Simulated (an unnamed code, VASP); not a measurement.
# MgSe: VASP and the unnamed code over several settings

```
CELL_PARAMETERS angstrom
4.49026 0.00000 0.00000
-2.24513 3.88868 0.00000
0.00000 0.00000 2.75881
ATOMIC_POSITIONS crystal
Mg 0.00000 0.00000 0.00000
Se 0.66667 0.33333 0.50000
```

Single points on this cell with VASP 6.6.1 and the unnamed code. Each row is one pair of runs. Alike in all rows: spin: off; k mesh: 7 × 7 × 10; VASP's potentials, cutoff: VASP PAW PBE potentials, release 64 (Mg, Se), 600 eV; the unnamed code's potentials, cutoff: unnamed-code PAW, 420 eV.

```csv
level,smearing,"gap on the k mesh at the Fermi level (eV), VASP","gap on the k mesh at the Fermi level (eV), the unnamed code","pressure (GPa), VASP","pressure (GPa), the unnamed code"
PBE,"gaussian, width 0.025 eV",none,none,2.7,2.7
PBE,"gaussian, width 0.026 eV",none,none,2.7,2.7
PBE,"gaussian, width 0.027 eV",none,none,2.7,2.7
PBE,"gaussian, width 0.028 eV",none,none,2.7,2.7
```

Pressure (GPa): the two programs differ by at most 0.06.

VASP's potentials hold 8 valence electrons a cell and the unnamed code's 26, so a difference there can come from the potentials and not from the codes.

A gap of «none» marks a metal or a gap that the smearing closes.

Wall times: PBE single point in the unnamed code (4 runs), 1.6 to 2.4 s each on 2 threads of Arm Neoverse V2. The times give a sense of scale, and aren't a controlled comparison. The hosts were shared, and the unnamed code was a development build.
